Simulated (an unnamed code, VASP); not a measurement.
## Ta2N in VASP and in the unnamed code

INCAR

```
SYSTEM = Ta2N
PREC = Accurate
ENCUT = 700
EDIFF = 1E-6
ISMEAR = 0
SIGMA = 0.15
LREAL = .FALSE.
LASPH = .TRUE.
NELM = 120
ALGO = Normal
ISIF = 2
LWAVE = .FALSE.
LCHARG = .FALSE.
NBANDS = 22
GGA_COMPAT = .FALSE.
```

File KPOINTS:

```
Automatic mesh
0
G
  18 18 10
  0 0 0
```

POSCAR

```
Ta2N
1.0
    2.9808172458      0.0000000000      0.0000000000
   -1.4904086229      2.5814634589      0.0000000000
    0.0000000000      0.0000000000      4.9162618834
Ta N
2 1
Direct
    0.6666666667      0.3333333333      0.7466885012
    0.3333333333      0.6666666667      0.2533114988
    0.0000000000      0.0000000000      0.0000000000
```

Input for the unnamed code:

```yaml
crystal:
  lattice:
    - [2.9808172458, 0.0, 0.0]
    - [-1.4904086229, 2.5814634589, 0.0]
    - [0.0, 0.0, 4.9162618834]
  atoms:
    - { symbol: Ta, position: [0.6666666667, 0.3333333333, 0.7466885012] }
    - { symbol: Ta, position: [0.3333333333, 0.6666666667, 0.2533114988] }
    - { symbol: "N", position: [0.0, 0.0, 0.0] }
basis:
  ecutwfc: 520.0
kpoints:
  mp_grid: { grid: [18, 18, 10] }
hamiltonian:
  xc: lda
  pseudopotentials: { kind: paw, paw: { folder: soft_1 } }
scf:
  occupations: { method: gaussian, width: 0.15 }
output:
  forces: true
  stress: true
  eigenvalues: true
```

Alike in both runs: task single point; functional LDA; k mesh 18 × 18 × 10; occupations gaussian, width 0.15 eV; no spin polarisation.

|  | VASP | unnamed code |
| --- | --- | --- |
| version | VASP 6.6.1 | unnamed code |
| potentials or method | VASP PAW LDA potentials, release 64 (Ta_sv_GW, N) | scalar-relativistic, plane waves, PAW |
| plane-wave cutoff (eV) | 700 | 520 |
| valence electrons in the cell | 31 | 31 |

The unnamed code gave:

| Item | Value |
| --- | --- |
| gap on the k mesh at the Fermi level (eV) | none |
| pressure (GPa) | 9.4 |
| traceless stress, the component that is largest in VASP (GPa) | -8.05 |
| rms of the force components (eV/Å) | 0.306 |

Question: What did VASP give for the same quantities?

Answer: gap on the k mesh at the Fermi level (eV): none; pressure (GPa): 10.4; traceless stress, the component that is largest in VASP (GPa): -8.19; rms of the force components (eV/Å): 0.329.

The unnamed code warns that its potentials were made for another functional, while VASP's fit it. LDA's correlation is that of Perdew and Zunger in VASP and of Perdew and Wang (1992) in the unnamed code. Atom by atom the forces differ by 0.023 eV/Å (rms over components). A gap of «none» marks a metal or a gap that the smearing closes.

Neither program's run includes spin-orbit coupling.

Run times:

- unnamed code: 15 s of wall time on 2 threads of an Arm Neoverse N1, started by `dft run input.yaml --threads 2 --pin off --max-ram 4096MiB --backend cpu --events-out ev --progress --plain --runs-dir out`.

Each time is that of a single run on a host shared with other jobs, which can slow it. A time includes anything else that the run computed. The unnamed code was a development build.
